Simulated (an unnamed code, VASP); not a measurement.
## CsH: VASP beside the unnamed code

Contents of POSCAR:

```
CsH
1.0
    0.0000000000      3.1892665553      3.1892665553
    3.1892665553      0.0000000000      3.1892665553
    3.1892665553      3.1892665553      0.0000000000
Cs H
1 1
Direct
    0.0000000000      0.0000000000      0.0000000000
    0.5000000000      0.5000000000      0.5000000000
```

The input INCAR.step1:

```
PREC = Accurate
ENCUT = 520
ISMEAR = 0
SIGMA = 0.01
LREAL = False
LASPH = True
NELM = 60
NBANDS = 12
GGA = PE
ALGO = Normal
EDIFF = 1E-4
LWAVE = True
LCHARG = False
```

File INCAR.step2:

```
PREC = Accurate
ENCUT = 520
EDIFF = 1E-7
ISMEAR = 0
SIGMA = 0.01
LREAL = False
LASPH = True
NELM = 60
ALGO = Normal
ISIF = 2
LWAVE = False
LCHARG = True
METAGGA = R2SCAN
LMIXTAU = True
LELF = True
LVHAR = True
NBANDS = 12
ISTART = 1
```

KPOINTS

```
Automatic mesh
0
Gamma
  8 8 8
```

Input for the unnamed code:

```yaml
crystal:
  lattice:
    - [0.0, 3.1892665553, 3.1892665553]
    - [3.1892665553, 0.0, 3.1892665553]
    - [3.1892665553, 3.1892665553, 0.0]
  atoms:
    - { symbol: Cs, position: [0.0, 0.0, 0.0] }
    - { symbol: H, position: [0.5, 0.5, 0.5] }
kpoints:
  mp_grid: { grid: [8, 8, 8] }
  band_path:
    path:
      - [0.0, 0.0, 0.0]
      - [0.5, 0.0, 0.5]
      - [0.625, 0.25, 0.625]
      - [0.375, 0.375, 0.75]
      - [0.5, 0.5, 0.5]
      - [0.5, 0.25, 0.75]
      - [0.0, 0.0, 0.5]
    npoints: 1
hamiltonian:
  xc: r2scan
scf:
  occupations: { method: fixed }
  n_extra_bands: 4
output:
  forces: true
  stress: true
  eigenvalues: true
  write_density: true
  write_potential: true
  elf: true
  volumetric_format: npy
```

Alike in both runs: task single point; functional r2SCAN; k mesh 8 × 8 × 8; no spin polarisation.

|  | VASP | unnamed code |
| --- | --- | --- |
| version | VASP 6.6.1 | unnamed code |
| potentials or method | VASP PAW PBE potentials, release 64 (Cs_sv, H) | plane waves, PAW |
| plane-wave cutoff (eV) | 520 | 500 |
| occupations | gaussian, width 0.01 eV | fixed |
| valence electrons in the cell | 10 | 10 |

The unnamed code gave:

| Quantity | Value |
| --- | --- |
| gap on the k mesh at the Fermi level (eV) | 2.68 |
| pressure (GPa) | 0.0 |

Q: What did VASP give for the same quantities?

A: gap on the k mesh at the Fermi level (eV): 2.66; pressure (GPa): 0.0.

VASP's potentials were made for PBE, not for r2SCAN.

Neither program's run includes spin-orbit coupling.

Cost of the runs:

- unnamed code: 4.5 s of wall time on 2 threads of an Arm Neoverse N1, started by `dft run input.yaml --threads 2 --pin off --max-ram 2211MiB --backend cpu --events-out ev --progress --plain --runs-dir out`.

Each run was timed once on a shared host, so it is rough. A time includes anything else that the run computed. The unnamed code was a development build.
